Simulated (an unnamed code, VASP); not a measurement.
Si2W in VASP and in the unnamed code

```
CELL_PARAMETERS angstrom
-1.60570 1.60570 3.90328
1.60570 -1.60570 3.90328
1.60570 1.60570 -3.90328
ATOMIC_POSITIONS crystal
Si 0.33478 0.33478 0.00000
Si 0.66522 0.66522 0.00000
W 0.00000 0.00000 0.00000
```

Alike in both runs: functional r2SCAN; k mesh 18 × 18 × 18; occupations fermi-dirac, width 0.15 eV; no spin polarisation.

The unnamed code relaxed the structure, and its values are those at the end. VASP's run is a single point on that final structure, the one shown.

|  | VASP | unnamed code |
| --- | --- | --- |
| version | VASP 6.6.1 | unnamed code |
| potentials or method | VASP PAW PBE potentials, release 64 (Si, W_sv) | scalar-relativistic, plane waves, PAW |
| plane-wave cutoff (eV) | 520 | 500 |
| valence electrons in the cell | 22 | 22 |

```csv
,VASP,unnamed code,unnamed code less VASP
gap on the k mesh at the Fermi level (eV),none,none,-
pressure (GPa),0.3,0.0,-0.27
rms of the force components (eV/Å),0.004,0.000,-0.0039
```

VASP's potentials were made for PBE, not for r2SCAN. A gap of «none» marks a metal or a gap that the smearing closes.

Spin-orbit coupling is off throughout.

Cost of the runs:

- unnamed code: 92 s of wall time on 2 threads of an Arm Neoverse V1, started by `dft run input.yaml --threads 2 --pin off --max-ram 5120MiB --backend cpu --events-out ev --progress --plain --runs-dir out`.

Each time is that of a single run on a shared host, so it is rough. The unnamed code's time covers its whole relaxation, of 4 steps. The unnamed code was a development build.
